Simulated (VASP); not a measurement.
# TiAl (Pm-3m) in VASP: notebook

Runs on TiAl. Level: LDA. Tasks: relaxation of cell and atoms, single point.

Program: VASP 6.6.1. These are calculated values, not measurements. Logs are shortened: lines on timing, memory, paths and dates and some standing lists are left out, and cuts for length are marked.

## 1. The cell of the first run

It takes space group Pm-3m (No. 221, cubic). The conventional cell has a = 3.179 Å, b = 3.179 Å, c = 3.179 Å, α = 90.00°, β = 90.00°, γ = 90.00°. Within 3.6 Å of Ti (site symmetry m-3m) lie 8 Al at 2.75 Å and 6 Ti at 3.18 Å. Al (site symmetry m-3m) has 8 Ti at 2.75 Å and 6 Al at 3.18 Å within 3.6 Å.

## 2. Relaxation of cell and atoms, LDA

INCAR reads:

```
  PREC = Accurate
  ENCUT = 500
  EDIFF = 1E-7
  ISMEAR = 0
  SIGMA = 0.1
  LREAL = False
  LASPH = True
  NELM = 120
  ALGO = Normal
  ISIF = 3
  LWAVE = False
  LCHARG = False
  GGA = CA
  IBRION = 2
  NSW = 100
  EDIFFG = -0.002
  GGA_COMPAT = False
  NELMIN = 4
```

KPOINTS reads:

```
regular mesh
0
Gamma
  14 14 14
```

POSCAR reads:

```
TiAl
1.0
    3.1790640000      0.0000000000      0.0000000000
    0.0000000000      3.1790640000      0.0000000000
    0.0000000000      0.0000000000      3.1790640000
Ti Al
1 1
Direct
    0.0000000000      0.0000000000      0.0000000000
    0.5000000000      0.5000000000      0.5000000000
```

Potentials or basis: VASP PAW LDA potentials, release 64 (Ti_sv, Al).

Launch:

```bash
$ cat potpaw_LDA.64/Ti_sv/POTCAR potpaw_LDA.64/Al/POTCAR > POTCAR
$ mpirun -np 1 vasp_std > vasp.out
```

OUTCAR:

```text
PREC = Accurate
   ENCUT = 500
   EDIFF = 1E-7
   ISMEAR = 0
   LREAL = False
   LASPH = True
   NELM = 120
   ISIF = 3
   GGA = CA
   IBRION = 2
   NSW = 100
   EDIFFG = -0.002
   NELMIN = 4

 ion  position               nearest neighbor table
   1  0.000  0.000  0.000-   2 2.75   2 2.75   2 2.75   2 2.75   2 2.75   2 2.75   2 2.75   2 2.75

   2  0.500  0.500  0.500-   1 2.75   1 2.75   1 2.75   1 2.75   1 2.75   1 2.75   1 2.75   1 2.75

  LATTYP: Found a simple cubic cell.
 ALAT       =     3.1790640000

  Lattice vectors:

 A1 = (   3.1790640000,   0.0000000000,   0.0000000000)
 A2 = (   0.0000000000,   3.1790640000,   0.0000000000)
 A3 = (   0.0000000000,   0.0000000000,   3.1790640000)

Analysis of symmetry for initial positions (statically):
=====================================================================
 Subroutine PRICEL returns:
 Original cell was already a primitive cell.

 Routine SETGRP: Setting up the symmetry group for a
 simple cubic supercell.

 Subroutine GETGRP returns: Found 48 space group operations
 (whereof 48 operations were pure point group operations)
 out of a pool of 48 trial point group operations.

The static configuration has the point symmetry O_h .

Analysis of symmetry for dynamics (positions and initial velocities):
=====================================================================
 Subroutine PRICEL returns:
 Original cell was already a primitive cell.

 Routine SETGRP: Setting up the symmetry group for a
 simple cubic supercell.

 Subroutine GETGRP returns: Found 48 space group operations
 (whereof 48 operations were pure point group operations)
 out of a pool of 48 trial point group operations.

The dynamic configuration has the point symmetry O_h .

 Subroutine INISYM returns: Found 48 space group operations
 (whereof 48 operations are pure point group operations),
 and found     1 'primitive' translations

----------------------------------------------------------------------------------------

                                     Primitive cell

  volume of cell :      32.1290

  direct lattice vectors                    reciprocal lattice vectors
     3.179064000  0.000000000  0.000000000     0.314557996  0.000000000  0.000000000
     0.000000000  3.179064000  0.000000000     0.000000000  0.314557996  0.000000000
     0.000000000  0.000000000  3.179064000     0.000000000  0.000000000  0.314557996

  length of vectors
     3.179064000  3.179064000  3.179064000     0.314557996  0.314557996  0.314557996

  position of ions in fractional coordinates (direct lattice)
     0.000000000  0.000000000  0.000000000
     0.500000000  0.500000000  0.500000000

  ion indices of the primitive-cell ions
   primitive index   ion index
                 1           1
                 2           2

----------------------------------------------------------------------------------------

 KPOINTS: regular mesh

Automatic generation of k-mesh.
 Grid dimensions read from file:
 generate k-points for:   14   14   14

 Generating k-lattice:

  Cartesian coordinates                     Fractional coordinates (reciprocal lattice)
     0.022468428  0.000000000  0.000000000     0.071428571  0.000000000  0.000000000
     0.000000000  0.022468428  0.000000000     0.000000000  0.071428571  0.000000000
     0.000000000  0.000000000  0.022468428     0.000000000  0.000000000  0.071428571

  Length of vectors
     0.022468428  0.022468428  0.022468428

  Shift w.r.t. Gamma in fractional coordinates (k-lattice)
     0.000000000  0.000000000  0.000000000

 Subroutine IBZKPT returns following result:
 ===========================================

 Found    120 irreducible k-points:

 Following reciprocal coordinates:
            Coordinates               Weight
  0.000000  0.000000  0.000000      1.000000
  0.071429  0.000000  0.000000      6.000000
  0.142857  0.000000  0.000000      6.000000
  0.214286  0.000000  0.000000      6.000000
  0.285714  0.000000  0.000000      6.000000
  0.357143  0.000000  0.000000      6.000000
[... 16 lines left out ...]
  0.285714  0.214286  0.000000     24.000000
  0.357143  0.214286  0.000000     24.000000
 [... further k-points ...]
   k-points           NKPTS =    120   k-points in BZ     NKDIM =    120   number of bands    NBANDS=     11
   number of dos      NEDOS =    301   number of ions     NIONS =      2
   total plane-waves  NPLWV =  13824
   dimension x,y,z NGX =    24 NGY =   24 NGZ =   24
   dimension x,y,z NGXF=    48 NGYF=   48 NGZF=   48
   ions per type =               1   1
   NGX,Y,Z   is equivalent  to a cutoff of  12.55, 12.55, 12.55 a.u.
   NGXF,Y,Z  is equivalent  to a cutoff of  25.10, 25.10, 25.10 a.u.
 SYSTEM =  unknown system
   PREC   = accura    normal or accurate (medium, high low for compatibility)
   ISTART =      0    job   : 0-new  1-cont  2-samecut
   ICHARG =      2    charge: 1-file 2-atom 10-const
   ISPIN  =      1    spin polarized calculation?
   LNONCOLLINEAR =      F non collinear calculations
   LSORBIT =      F    spin-orbit coupling
   LASPH  =      T    aspherical Exc in radial PAW
   ENCUT  =  500.0 eV  36.75 Ry    6.06 a.u.   5.80  5.80  5.80*2*pi/ulx,y,z
   NELM   =    120;   NELMIN=  4; NELMDL= -5     # of ELM steps
   EDIFF  = 0.1E-06   stopping-criterion for ELM
   LREAL  =      F    real-space projection
   EDIFFG = -.2E-02   stopping-criterion for IOM
   NSW    =    100    number of steps for IOM
   IBRION =      2    ionic relax: 0-MD 1-quasi-New 2-CG
   NFREE  =      1    steps in history (QN), initial steepest desc. (CG)
   ISIF   =      3    stress and relaxation
   ISYM   =      2    0-nonsym 1-usesym 2-fastsym
   POTIM  = 0.5000    time-step for ionic-motion
   TEBEG  =    0.0;   TEEND  =   0.0 temperature during run
   PSTRESS=    0.0 pullay stress
   NELECT =      15.0000    total number of electrons
   NUPDOWN=      -1.0000    fix difference up-down
   EMIN   =  10.00;   EMAX   =-10.00  energy-range for DOS
   EFERMI =   0.00;   METHOD = LEGACY
   ISMEAR =     0;   SIGMA  =   0.10  broadening in eV -4-tet -1-fermi 0-gaus
   EFERMI_NEDOS =   21; number of points for ismear=-14 and -15
   IALGO  =     38    algorithm
   IMIX   =      4    mixing-type and parameters
     AMIX     =   0.40;   BMIX     =  1.00
     AMIX_MAG =   1.60;   BMIX_MAG =  1.00
  volume/ion in A,a.u.               =      16.06       108.41
  Fermi-wavevector in a.u.,A,eV,Ry     =   1.270007  2.399964 21.945065  1.612917
  Thomas-Fermi vector in A             =   2.403017
   LORBIT       =      0    0 simple, 1 ext, 2 COOP (PROOUT), +10 PAW based schemes
   GGA     = CA    functional components
   LHFCALC =     F    Hartree Fock is set to
   AEXX    =    0.0000 exact exchange contribution
   IVDW    =     0    specifies the selected vdW correction
   LEPSILON=     F    determine dielectric tensor
   LRPA    =     F    only Hartree local field effects (RPA)
 conjugate gradient relaxation of ions
 non-spin polarized calculation
 Gauss-broadening in eV      SIGMA  =   0.10
  energy-cutoff  :      500.00
  volume of cell :       32.13
 maximum number of plane-waves:       840
 NGX is ok and might be reduce to    24

--------------------------------------- Ionic step        1  -------------------------------------------

 number of electron      14.9999994 magnetization

 Free energy of the ion-electron system (eV)
  ---------------------------------------------------
  ext. energy  EPLUGINS =         0.00000000
  ---------------------------------------------------
  free energy    TOTEN  =       -13.27563229 eV

  energy without entropy =      -13.26303698  energy(sigma->0) =      -13.26933464

------------------------ aborting loop because EDIFF is reached ----------------------------------------

  FORCE on cell =-STRESS in cart. coord.  units (eV):
  Direction    XX          YY          ZZ          XY          YZ          ZX
  --------------------------------------------------------------------------------------
  -------------------------------------------------------------------------------------
  Total       -1.1541335     -1.1541335     -1.1541335      0.0000000     -0.0000000      0.0000000
  in kB      -57.5531111    -57.5531111    -57.5531111      0.0000000     -0.0000000      0.0000000
  external PRESSURE =     -57.5531111 kB  Pullay stress =       0.0000000 kB
[... 57 lines left out ...]
  energy  without entropy=      -13.2800789798  energy(sigma->0) =      -13.28584242

--------------------------------------- Ionic step        3  -------------------------------------------

 number of electron      14.9999996 magnetization

 Free energy of the ion-electron system (eV)
  ---------------------------------------------------
  ext. energy  EPLUGINS =         0.00000000
  ---------------------------------------------------
  free energy    TOTEN  =       -13.30555622 eV

  energy without entropy =      -13.29361585  energy(sigma->0) =      -13.29958603

 E-fermi :   9.0734     XC(G=0): -11.5385

 val. band max:        9.0724442971   @ k =   0.5000   0.0714   0.0000
 cond. band min:       9.0760767390   @ k =   0.2857   0.2857   0.0000
 fundamental gap:      0.0036324420
 Fermi energy:         9.0733835037

 k-point     1 :       0.0000    0.0000    0.0000
  band No.  band energies     occupation
      1     -47.0216      2.00000
      2     -23.6016      2.00000
      3     -23.6016      2.00000
      4     -23.6016      2.00000
      5      -0.3469      2.00000
      6       7.5344      2.00000
      7       7.5344      2.00000
      8      10.9377      0.00000
      9      10.9377      0.00000
     10      10.9377      0.00000
     11      13.7386      0.00000
[... 309 lines left out ...]
 k-point    24 :       0.3571    0.2143    0.0000
  band No.  band energies     occupation
      1     -46.9979      2.00000
      2     -23.7643      2.00000
      3     -23.6659      2.00000
      4     -23.5788      2.00000
      5       2.2362      2.00000
      6       5.8710      2.00000
      7       7.8722      2.00000
      8       9.0092      1.63602
      9       9.6034      0.00000
     10      10.4678      0.00000
     11      12.1986      0.00000

 [... further k-points ...]

------------------------ aborting loop because EDIFF is reached ----------------------------------------

  FORCE on cell =-STRESS in cart. coord.  units (eV):
  Direction    XX          YY          ZZ          XY          YZ          ZX
  --------------------------------------------------------------------------------------
  -------------------------------------------------------------------------------------
  Total       -0.0017717     -0.0017717     -0.0017717     -0.0000000     -0.0000000     -0.0000000
  in kB       -0.0929549     -0.0929549     -0.0929549     -0.0000000     -0.0000000     -0.0000000
  external PRESSURE =      -0.0929549 kB  Pullay stress =       0.0000000 kB
[... 17 lines left out ...]
  FREE ENERGIE OF THE ION-ELECTRON SYSTEM (eV)
  ---------------------------------------------------
  free  energy   TOTEN  =       -13.3055562172 eV

  energy  without entropy=      -13.2936158526  energy(sigma->0) =      -13.29958603

 reached required accuracy - stopping structural energy minimisation
```

Run time: 2.1 min. Hardware: 1 thread of Intel Xeon 8481C, shared host; peak memory 0.17 GiB.

Results:

```yaml
Free_energy: -13.3056 eV
Relaxed_volume: 15.27 Å³/atom
Relaxed_cell: a = 3.126 Å, b = 3.126 Å, c = 3.126 Å, α = 90.00°, β = 90.00°, γ = 90.00°
Space_group_after_relaxing_to_0.1_Å: Pm-3m (No. 221)
Energy_gained_by_relaxing: 15.0 meV/atom
Ionic_steps: 3
Pressure_after_relaxing: 0.0 GPa
Band_gap_on_the_k_mesh: zero (an odd number of electrons rules out a gap without spin polarisation)
```

The path:
```csv
step,energy change (eV),largest force (eV/Å),pressure (GPa),volume (Å³)
1,0.0000,0.0000,-5.76,32.13
2,-0.0160,0.0000,4.53,29.52
3,-0.0299,0.0000,-0.01,30.54
```

Final structure:
```cif
data_structure
_symmetry_space_group_name_H-M 'P 1'
_symmetry_Int_Tables_number 1
_cell_length_a 3.1257
_cell_length_b 3.1257
_cell_length_c 3.1257
_cell_angle_alpha 90.000
_cell_angle_beta 90.000
_cell_angle_gamma 90.000
_cell_volume 30.54
loop_
_atom_site_label
_atom_site_type_symbol
_atom_site_fract_x
_atom_site_fract_y
_atom_site_fract_z
_atom_site_occupancy
Ti1 Ti 0.00000 0.00000 0.00000 1
Al1 Al 0.50000 0.50000 0.50000 1
```

Levels at points of the mesh, in eV from the Fermi level:
```csv
k point,band 4,band 5,band 6,band 7,band 8,band 9,band 10,band 11
"(0.00, 0.00, 0.00)",-32.67,-9.42,-1.54,-1.54,1.86,1.86,1.86,4.67
"(0.50, 0.00, 0.00)",-32.66,-6.03,-5.27,-0.60,0.12,0.12,2.09,3.21
"(0.50, 0.50, 0.00)",-32.64,-5.15,-2.03,-2.03,-1.50,0.69,0.69,2.93
"(0.50, 0.50, 0.50)",-32.83,-3.24,-3.24,-3.24,0.86,3.00,3.00,3.14
```

## 3. Single point, LDA

INCAR reads:

```
PREC = Accurate
ENCUT = 500
EDIFF = 1E-6
ISMEAR = 0
SIGMA = 0.1
LREAL = F
LASPH = T
NELM = 120
ALGO = Normal
ISIF = 2
LWAVE = F
LCHARG = T
LELF = T
LVHAR = T
NBANDS = 14
GGA_COMPAT = F
```

KPOINTS reads:

```
Automatic mesh
0
Gamma
  6 6 6
```

POSCAR is that of step 2.

Potentials or basis: VASP PAW LDA potentials, release 64 (Ti_sv, Al).

Launch:

```bash
$ cat potpaw_LDA.64/Ti_sv/POTCAR potpaw_LDA.64/Al/POTCAR > POTCAR
$ mpirun -np 1 vasp_std > vasp.out
```

Wall time 5.9 s (1 thread of Intel Xeon 8481C, shared host); peak memory 0.13 GiB.

The run converged. Its results:

```yaml
Free_energy: -13.2738 eV
Pressure: -6.0 GPa
Band_gap_on_the_k_mesh: zero (an odd number of electrons rules out a gap without spin polarisation)
```

Levels at points of the mesh, in eV from the Fermi level:
| k point | band 5 | band 6 | band 7 | band 8 | band 9 | band 10 |
| --- | --- | --- | --- | --- | --- | --- |
| (0.00, 0.00, 0.00) | -9.21 | -1.42 | -1.42 | 1.75 | 1.75 | 1.75 |
| (0.50, 0.00, 0.00) | -5.98 | -5.13 | -0.54 | 0.10 | 0.10 | 1.95 |
| (0.50, 0.50, 0.00) | -5.02 | -2.03 | -2.03 | -1.44 | 0.66 | 0.66 |
| (0.50, 0.50, 0.50) | -3.09 | -3.09 | -3.09 | 0.55 | 2.80 | 2.80 |

Caveat: the cell stands under tension.

The gap in the log of VASP goes by the Fermi energy; the results here count the filled bands.